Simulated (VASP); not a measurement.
Hf2SnSe6: single point with PBE

Hf2SnSe6:

```xyz
9
Lattice="6.6105 0.0000 0.0000 -3.3053 5.7249 0.0000 0.0000 0.0000 7.2051" Properties=species:S:1:pos:R:3 pbc="T T T"
Hf    3.3053    1.9083    0.0000
Hf    0.0000    3.8166    0.0000
Sn    0.0000    0.0000    0.0000
Se    2.1829    3.7809    1.5869
Se    2.2447    0.0000    1.5869
Se    5.4882    1.9440    1.5869
Se    4.4276    3.7809    5.6182
Se    4.3658    0.0000    5.6182
Se    1.1224    1.9440    5.6182
```

```yaml
Program: VASP 6.6.1
Task: single point
Functional: PBE
Potentials_or_basis: VASP PAW PBE potentials, release 64 (Hf_pv, Sn_d, Se)
Cutoff: 500 eV
k_mesh: 6 × 6 × 4
Occupations: gaussian, width 0.2 eV
Spin: no spin polarisation
Dipole_correction: no
Further_INCAR_settings: ALGO = Normal; EDIFF = 1e-06; NBANDS = 45
```

- Pressure: -0.1 GPa
- Largest force: 0.046 eV/Å
- Band gap on the k mesh: 0.16 eV (least direct gap 0.53 eV)

Forces on the atoms (eV/Å):
```
Hf   0.000  0.000  0.000
Hf   0.000  0.000  0.000
Sn   0.000  0.000  0.000
Se  -0.020 -0.034 -0.023
Se   0.039  0.000 -0.023
Se  -0.020  0.034 -0.023
Se   0.020 -0.034  0.023
Se  -0.039  0.000  0.023
Se   0.020  0.034  0.023
```

Levels at points of the mesh, in eV from the valence-band top:
```csv
k point,band 31,band 32,band 33,band 34,band 35,band 36,band 37,band 38,band 39,band 40
"(0.00, 0.00, 0.00)",-0.89,-0.89,-0.52,0.00,0.00,0.53,2.28,2.28,2.32,2.73
"(0.50, 0.00, 0.00)",-1.30,-1.07,-1.00,-0.53,-0.41,0.36,1.83,1.96,2.30,2.86
"(0.00, 0.00, 0.50)",-1.35,-0.72,-0.72,-0.03,-0.03,0.66,2.23,2.23,2.36,2.80
"(0.50, 0.00, 0.50)",-1.24,-1.10,-1.10,-0.76,-0.50,0.44,1.88,1.91,2.15,2.69
```

Wall time 5.8 min on 1 thread of Oxide Virtual Turin-like Processor (shared host), peak memory 0.47 GiB.

Caveat: semilocal functionals underestimate gaps, and a narrow one can read as zero; spin-orbit coupling is left out, which moves the levels of the heavy elements; this functional lacks dispersion, which binds layers or chains, so the pressure and a relaxed spacing across them are unreliable. A k mesh can miss the band edges.
